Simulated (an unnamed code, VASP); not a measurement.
**One calculation of W, two programs**

Contents of INCAR:

```
PREC = Accurate
ENCUT = 520
EDIFF = 1E-6
ISMEAR = 0
SIGMA = 0.1
LREAL = F
LASPH = T
NELM = 100
ALGO = Normal
ISIF = 2
LWAVE = F
LCHARG = T
GGA = PE
LELF = T
LVHAR = T
NBANDS = 13
```

Contents of KPOINTS:

```
regular mesh
0
Gamma
  18 18 18
```

The input POSCAR:

```
W
1.0
   -1.6571348580      1.6571348580      1.6571348580
    1.6571348580     -1.6571348580      1.6571348580
    1.6571348580      1.6571348580     -1.6571348580
W
1
Direct
    0.0000000000      0.0000000000      0.0000000000
```

Input for the unnamed code:

```yaml
crystal:
  lattice:
    - [-1.657134858, 1.657134858, 1.657134858]
    - [1.657134858, -1.657134858, 1.657134858]
    - [1.657134858, 1.657134858, -1.657134858]
  atoms:
    - { symbol: W, position: [0.0, 0.0, 0.0] }
basis:
  ecutwfc: 420
kpoints:
  mp_grid: { grid: [18, 18, 18] }
hamiltonian:
  xc: pbe
scf:
  occupations: { method: gaussian, width: 0.1 }
output:
  forces: true
  stress: true
  eigenvalues: true
```

Alike in both runs: task single point; functional PBE; k mesh 18 × 18 × 18; occupations gaussian, width 0.1 eV; no spin polarisation.

|  | VASP | unnamed code |
| --- | --- | --- |
| version | VASP 6.6.1 | unnamed code |
| potentials or method | VASP PAW PBE potentials, release 64 (W_sv) | scalar-relativistic, plane waves, PAW |
| plane-wave cutoff (eV) | 520 | 420 |
| valence electrons in the cell | 14 | 14 |

VASP gave:

| Quantity | Value |
| --- | --- |
| gap on the k mesh at the Fermi level (eV) | none |
| pressure (GPa) | -28.0 |

**Question.** What did the unnamed code give for the same quantities?

**Answer.** gap on the k mesh at the Fermi level (eV): none; pressure (GPa): -28.2.

A gap of «none» marks a metal or a gap that the smearing closes. With one functional, cell and mesh, what is left measures potentials, basis and numerics.

Spin-orbit coupling is off throughout.

Run times:

- unnamed code: 4.5 s of wall time on 1 thread (processor not recorded), started by `dft run input.yaml --threads 1 --pin off --max-ram 1331MiB --backend cpu --events-out ev --progress --plain --runs-dir out`.

Each run was timed once on a shared host, so it is rough. A time includes anything else that the run computed. The unnamed code was a development build.
